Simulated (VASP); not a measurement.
# RbTlS (P-6m2) in VASP: notebook

The runs below take RbTlS through single point, with PBE.

All numbers are computed with VASP 6.6.1; they aren't measurements. Logs are shortened: lines on timing, memory, paths and dates and some standing lists are left out, and cuts for length are marked.

## 1. The cell of the first run

The structure is hexagonal, space group P-6m2 (No. 187). The conventional cell has a = 5.075 Å, b = 5.075 Å, c = 4.925 Å, α = 90.00°, β = 90.00°, γ = 120.00°. Within 5.1 Å of Rb (site symmetry -6m2) lie 6 Tl at 3.83 Å and 6 S at 3.83 Å and 8 Rb at 4.93 to 5.08 Å. Tl (site symmetry -6m2) has 3 S at 2.93 Å and 6 Rb at 3.83 Å within 3.9 Å. Within 3.9 Å of S (site symmetry -6m2) lie 3 Tl at 2.93 Å and 6 Rb at 3.83 Å.

The cell was built from a structure type or drawn by symmetry, and may not be a known phase.

## 2. Single point, PBE

The input, INCAR:

```
SYSTEM = RbTlS
PREC = Accurate ; ENCUT = 500
EDIFF = 1E-6 ; ISMEAR = 0
SIGMA = 0.15 ; LREAL = .FALSE.
LASPH = .TRUE. ; NELM = 120
ALGO = Normal ; ISIF = 2
LWAVE = .FALSE. ; LCHARG = .FALSE.
GGA = PE ; NBANDS = 21
GGA_COMPAT = .FALSE.
```

The input, KPOINTS:

```
Automatic mesh
0
G
  3 3 3
  0 0 0
```

The input, POSCAR:

```
RbTlS
1.0
    5.0754251579      0.0000000000      0.0000000000
   -2.5377125790      4.3954471218      0.0000000000
    0.0000000000      0.0000000000      4.9253755114
Rb Tl S
1 1 1
Direct
    0.0000000000      0.0000000000      0.0000000000
    0.6666666667      0.3333333333      0.5000000000
    0.3333333333      0.6666666667      0.5000000000
```

Potentials or basis: VASP PAW PBE potentials, release 64 (Rb_sv, Tl_d, S).

The run is started by

```console
cat potpaw_PBE.64/Rb_sv/POTCAR potpaw_PBE.64/Tl_d/POTCAR potpaw_PBE.64/S/POTCAR > POTCAR
mpirun -np 1 vasp_std > vasp.out
```

OUTCAR:

```text
SYSTEM = RbTlS
   PREC = Accurate
   ENCUT = 500
   EDIFF = 1E-6
   ISMEAR = 0
   LREAL = .FALSE.
   LASPH = .TRUE.
   NELM = 120
   ISIF = 2
   GGA = PE

 ion  position               nearest neighbor table
   1  0.000  0.000  0.000-   2 3.83   3 3.83   2 3.83   3 3.83   2 3.83   2 3.83   3 3.83   3 3.83
                             2 3.83   2 3.83   3 3.83   3 3.83
   2  0.667  0.333  0.500-   3 2.93   3 2.93   3 2.93   1 3.83   1 3.83   1 3.83   1 3.83   1 3.83
                             1 3.83
   3  0.333  0.667  0.500-   2 2.93   2 2.93   2 2.93   1 3.83   1 3.83   1 3.83   1 3.83   1 3.83
                             1 3.83

  LATTYP: Found a hexagonal cell.
 ALAT       =     5.0754251579
 C/A-ratio  =     0.9704360439

  Lattice vectors:

 A1 = (   5.0754251579,   0.0000000000,   0.0000000000)
 A2 = (  -2.5377125790,   4.3954471218,   0.0000000000)
 A3 = (   0.0000000000,   0.0000000000,   4.9253755114)

Analysis of symmetry for initial positions (statically):
=====================================================================
 Subroutine PRICEL returns:
 Original cell was already a primitive cell.

 Routine SETGRP: Setting up the symmetry group for a
 hexagonal supercell.

 Subroutine GETGRP returns: Found 12 space group operations
 (whereof 12 operations were pure point group operations)
 out of a pool of 24 trial point group operations.

The static configuration has the point symmetry D_3h.

Analysis of symmetry for dynamics (positions and initial velocities):
=====================================================================
 Subroutine PRICEL returns:
 Original cell was already a primitive cell.

 Routine SETGRP: Setting up the symmetry group for a
 hexagonal supercell.

 Subroutine GETGRP returns: Found 12 space group operations
 (whereof 12 operations were pure point group operations)
 out of a pool of 24 trial point group operations.

The dynamic configuration has the point symmetry D_3h.

 Subroutine INISYM returns: Found 12 space group operations
 (whereof 12 operations are pure point group operations),
 and found     1 'primitive' translations

----------------------------------------------------------------------------------------

                                     Primitive cell

  volume of cell :     109.8790

  direct lattice vectors                    reciprocal lattice vectors
     5.075425158  0.000000000  0.000000000     0.197027829  0.113754070  0.000000000
    -2.537712579  4.395447122  0.000000000     0.000000000  0.227508140  0.000000000
     0.000000000  0.000000000  4.925375511     0.000000000  0.000000000  0.203030205

  length of vectors
     5.075425158  5.075425158  4.925375511     0.227508140  0.227508140  0.203030205

  position of ions in fractional coordinates (direct lattice)
     0.000000000  0.000000000  0.000000000
     0.666666667  0.333333333  0.500000000
     0.333333333  0.666666667  0.500000000

  ion indices of the primitive-cell ions
   primitive index   ion index
                 1           1
                 2           2
                 3           3

----------------------------------------------------------------------------------------

 KPOINTS: Automatic mesh

Automatic generation of k-mesh.
 Grid dimensions read from file:
 generate k-points for:    3    3    3

 Generating k-lattice:

  Cartesian coordinates                     Fractional coordinates (reciprocal lattice)
     0.065675943  0.037918023  0.000000000     0.333333333  0.000000000  0.000000000
     0.000000000  0.075836047  0.000000000     0.000000000  0.333333333  0.000000000
     0.000000000  0.000000000  0.067676735     0.000000000  0.000000000  0.333333333

  Length of vectors
     0.075836047  0.075836047  0.067676735

  Shift w.r.t. Gamma in fractional coordinates (k-lattice)
     0.000000000  0.000000000  0.000000000

 Subroutine IBZKPT returns following result:
 ===========================================

 Found      6 irreducible k-points:

 Following reciprocal coordinates:
            Coordinates               Weight
  0.000000  0.000000  0.000000      1.000000
  0.333333  0.000000  0.000000      6.000000
  0.333333  0.333333  0.000000      2.000000
  0.000000  0.000000  0.333333      2.000000
  0.333333  0.000000  0.333333     12.000000
  0.333333  0.333333  0.333333      4.000000
   k-points           NKPTS =      6   k-points in BZ     NKDIM =      6   number of bands    NBANDS=     21
   number of dos      NEDOS =    301   number of ions     NIONS =      3
   total plane-waves  NPLWV =  57600
   dimension x,y,z NGX =    40 NGY =   40 NGZ =   36
   dimension x,y,z NGXF=    80 NGYF=   80 NGZF=   72
   ions per type =               1   1   1
   NGX,Y,Z   is equivalent  to a cutoff of  13.10, 13.10, 12.15 a.u.
   NGXF,Y,Z  is equivalent  to a cutoff of  26.20, 26.20, 24.30 a.u.
 SYSTEM =  RbTlS
   PREC   = accura    normal or accurate (medium, high low for compatibility)
   ISTART =      0    job   : 0-new  1-cont  2-samecut
   ICHARG =      2    charge: 1-file 2-atom 10-const
   ISPIN  =      1    spin polarized calculation?
   LNONCOLLINEAR =      F non collinear calculations
   LSORBIT =      F    spin-orbit coupling
   LASPH  =      T    aspherical Exc in radial PAW
   ENCUT  =  500.0 eV  36.75 Ry    6.06 a.u.   9.25  9.25  8.98*2*pi/ulx,y,z
   NELM   =    120;   NELMIN=  2; NELMDL= -5     # of ELM steps
   EDIFF  = 0.1E-05   stopping-criterion for ELM
   LREAL  =      F    real-space projection
   EDIFFG = 0.1E-04   stopping-criterion for IOM
   NSW    =      0    number of steps for IOM
   IBRION =     -1    ionic relax: 0-MD 1-quasi-New 2-CG
   NFREE  =      0    steps in history (QN), initial steepest desc. (CG)
   ISIF   =      2    stress and relaxation
   ISYM   =      2    0-nonsym 1-usesym 2-fastsym
   POTIM  = 0.5000    time-step for ionic-motion
   TEBEG  =    0.0;   TEEND  =   0.0 temperature during run
   PSTRESS=    0.0 pullay stress
   NELECT =      28.0000    total number of electrons
   NUPDOWN=      -1.0000    fix difference up-down
   EMIN   =  10.00;   EMAX   =-10.00  energy-range for DOS
   EFERMI =   0.00;   METHOD = LEGACY
   ISMEAR =     0;   SIGMA  =   0.15  broadening in eV -4-tet -1-fermi 0-gaus
   EFERMI_NEDOS =   21; number of points for ismear=-14 and -15
   IALGO  =     38    algorithm
   IMIX   =      4    mixing-type and parameters
     AMIX     =   0.40;   BMIX     =  1.00
     AMIX_MAG =   1.60;   BMIX_MAG =  1.00
  volume/ion in A,a.u.               =      36.63       247.17
  Fermi-wavevector in a.u.,A,eV,Ry     =   1.037901  1.961348 14.656717  1.077238
  Thomas-Fermi vector in A             =   2.172360
   LORBIT       =      0    0 simple, 1 ext, 2 COOP (PROOUT), +10 PAW based schemes
   GGA     = PE    functional components
   LHFCALC =     F    Hartree Fock is set to
   AEXX    =    0.0000 exact exchange contribution
   IVDW    =     0    specifies the selected vdW correction
   LEPSILON=     F    determine dielectric tensor
   LRPA    =     F    only Hartree local field effects (RPA)
 non-spin polarized calculation
 Gauss-broadening in eV      SIGMA  =   0.15
  energy-cutoff  :      500.00
  volume of cell :      109.88
 maximum number of plane-waves:      2813
 NGX is ok and might be reduce to    40
   NGX = 19   NGY = 19   NGZ = 17

 number of electron      27.9999997 magnetization

 Free energy of the ion-electron system (eV)
  ---------------------------------------------------
  ext. energy  EPLUGINS =         0.00000000
  ---------------------------------------------------
  free energy    TOTEN  =        -8.90306925 eV

  energy without entropy =       -8.90217745  energy(sigma->0) =       -8.90262335

 E-fermi :   2.7027     XC(G=0):  -7.9094

 val. band max:        2.4179846980   @ k =   0.3333   0.3333   0.3333
 cond. band min:       2.9949659336   @ k =   0.3333   0.3333   0.3333
 fundamental gap:      0.5769812356
 Fermi energy:         2.7027251128

 k-point     1 :       0.0000    0.0000    0.0000
  band No.  band energies     occupation
      1     -25.2781      2.00000
      2      -9.6130      2.00000
      3      -9.3987      2.00000
      4      -9.3987      2.00000
      5      -9.3381      2.00000
      6      -8.9286      2.00000
[... 13 lines left out ...]
     20       8.4327      0.00000
     21       8.4328      0.00000

 k-point     2 :       0.3333    0.0000    0.0000
  band No.  band energies     occupation
      1     -25.2761      2.00000
      2      -9.7190      2.00000
      3      -9.3985      2.00000
      4      -9.3761      2.00000
      5      -9.3064      2.00000
      6      -8.9342      2.00000
[... 13 lines left out ...]
     20       8.0954      0.00000
     21       9.1037      0.00000

 k-point     3 :       0.3333    0.3333    0.0000
  band No.  band energies     occupation
      1     -25.2750      2.00000
      2      -9.6938      2.00000
      3      -9.4690      2.00000
      4      -9.3905      2.00000
      5      -9.2599      2.00000
      6      -9.0003      2.00000
[... 13 lines left out ...]
     20       7.6827      0.00000
     21       9.0158      0.00000

 k-point     4 :       0.0000    0.0000    0.3333
  band No.  band energies     occupation
      1     -25.2765      2.00000
      2      -9.8335      2.00000
      3      -9.3996      2.00000
      4      -9.3996      2.00000
      5      -9.2083      2.00000
      6      -8.9054      2.00000
[... 13 lines left out ...]
     20       7.5175      0.00000
     21       8.2438      0.00000

 k-point     5 :       0.3333    0.0000    0.3333
  band No.  band energies     occupation
      1     -25.2746      2.00000
      2      -9.6578      2.00000
      3      -9.4355      2.00000
      4      -9.4247      2.00000
      5      -9.3235      2.00000
      6      -8.9495      2.00000
[... 13 lines left out ...]
     20       8.4018      0.00000
     21       9.2220      0.00000

 k-point     6 :       0.3333    0.3333    0.3333
  band No.  band energies     occupation
      1     -25.2736      2.00000
      2      -9.5900      2.00000
      3      -9.4341      2.00000
      4      -9.4177      2.00000
      5      -9.3821      2.00000
      6      -8.9925      2.00000
[... 13 lines left out ...]
     20       8.6892      0.00000
     21       9.2983      0.00000

------------------------ aborting loop because EDIFF is reached ----------------------------------------

  FORCE on cell =-STRESS in cart. coord.  units (eV):
  Direction    XX          YY          ZZ          XY          YZ          ZX
  --------------------------------------------------------------------------------------
  -------------------------------------------------------------------------------------
  Total        0.3477757      0.3477757     -0.3405857     -0.0000000     -0.0000000      0.0000000
  in kB        5.0710158      5.0710158     -4.9661770     -0.0000000     -0.0000000      0.0000000
  external PRESSURE =       1.7252849 kB  Pullay stress =       0.0000000 kB

 VOLUME and BASIS-vectors are now :
 -----------------------------------------------------------------------------
  energy-cutoff  :      500.00
  volume of cell :      109.88
      direct lattice vectors                 reciprocal lattice vectors
     5.075425158  0.000000000  0.000000000     0.197027829  0.113754070  0.000000000
    -2.537712579  4.395447122  0.000000000     0.000000000  0.227508140  0.000000000
     0.000000000  0.000000000  4.925375511     0.000000000  0.000000000  0.203030205

 POSITION                                       TOTAL-FORCE (eV/Angst)
 -----------------------------------------------------------------------------------
      0.00000      0.00000      0.00000        -0.000000      0.000000      0.000000
      2.53771      1.46515      2.46269         0.000000     -0.000000      0.000000
     -0.00000      2.93030      2.46269         0.000000      0.000000      0.000000
 -----------------------------------------------------------------------------------
    total drift:                               -0.000000      0.000000      0.000000

  FREE ENERGIE OF THE ION-ELECTRON SYSTEM (eV)
  ---------------------------------------------------
  free  energy   TOTEN  =        -8.9030692520 eV

  energy  without entropy=       -8.9021774519  energy(sigma->0) =       -8.90262335
```

Wall time 10 s (1 thread of Intel Xeon 6975P-C (Granite Rapids), shared host); peak memory 0.22 GiB.

Results:

```yaml
Free_energy: -8.9031 eV
Pressure: 0.2 GPa
Band_gap_on_the_k_mesh: 0.58 eV
```

Caveat: the k points lie up to 0.48 Å⁻¹ apart; spin-orbit coupling is left out, which moves the levels of the heavy elements; an odd mesh through Γ misses points on the zone boundary, where band edges can lie.

[end of part 1 of 2]
